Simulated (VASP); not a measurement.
Wanted: the native input for a VASP 6.6.1 run.

```yaml
Task: single point
Functional: PBE
Potentials_or_basis: VASP PAW PBE potentials, release 64 (Nb_sv, B)
Cutoff: 500 eV
k_mesh: 6 × 6 × 6
Occupations: gaussian, width 0.1 eV
Spin: no spin polarisation
Dipole_correction: no
Further_INCAR_settings: ALGO = Normal; EDIFF = 1e-06; NBANDS = 19
```

The structure of NbB3 lies in POSCAR:

```
NbB3
1.0
    4.3375207602      0.0000000000      0.0000000000
    0.0000000000      4.3375207602      0.0000000000
    0.0000000000      0.0000000000      4.3375207602
Nb B
1 3
Direct
    0.0000000000      0.0000000000      0.0000000000
    0.5000000000      0.0000000000      0.0000000000
    0.0000000000      0.5000000000      0.0000000000
    0.0000000000      0.0000000000      0.5000000000
```

The input as run:

INCAR

```
SYSTEM = NbB3
ALGO     = Normal         ! electronic algorithm
EDIFF    = 1E-6           ! SCF threshold, eV
ENCUT    = 500            ! plane-wave cutoff, eV
GGA      = PE             ! functional
GGA_COMPAT= .FALSE.      
ISIF     = 2              ! what is computed and relaxed
ISMEAR   = 0              ! smearing method
LASPH    = .TRUE.         ! aspherical terms in the spheres
LCHARG   = .FALSE.        ! write CHGCAR
LREAL    = .FALSE.        ! projectors in reciprocal space
LWAVE    = .FALSE.        ! write WAVECAR
NBANDS   = 19             ! bands
NELM     = 120            ! most SCF steps
PREC     = Accurate       ! precision mode
SIGMA    = 0.1            ! smearing width, eV
```

KPOINTS

```
k-points
0
G
  6 6 6
  0 0 0
```

Potentials or basis: VASP PAW PBE potentials, release 64 (Nb_sv, B).

Command:

```sh
$ cat potpaw_PBE.64/Nb_sv/POTCAR potpaw_PBE.64/B/POTCAR > POTCAR
$ mpirun -np 1 vasp_std > vasp.out
```

Results of the run:

| Property | Result |
| --- | --- |
| Pressure | 0.1 GPa |
| Band gap on the k mesh | zero (bands 11 and 12 overlap by 3.68 eV) |

It took 25 s on 1 thread of Intel Xeon 8481C (shared host), peak memory 0.18 GiB.
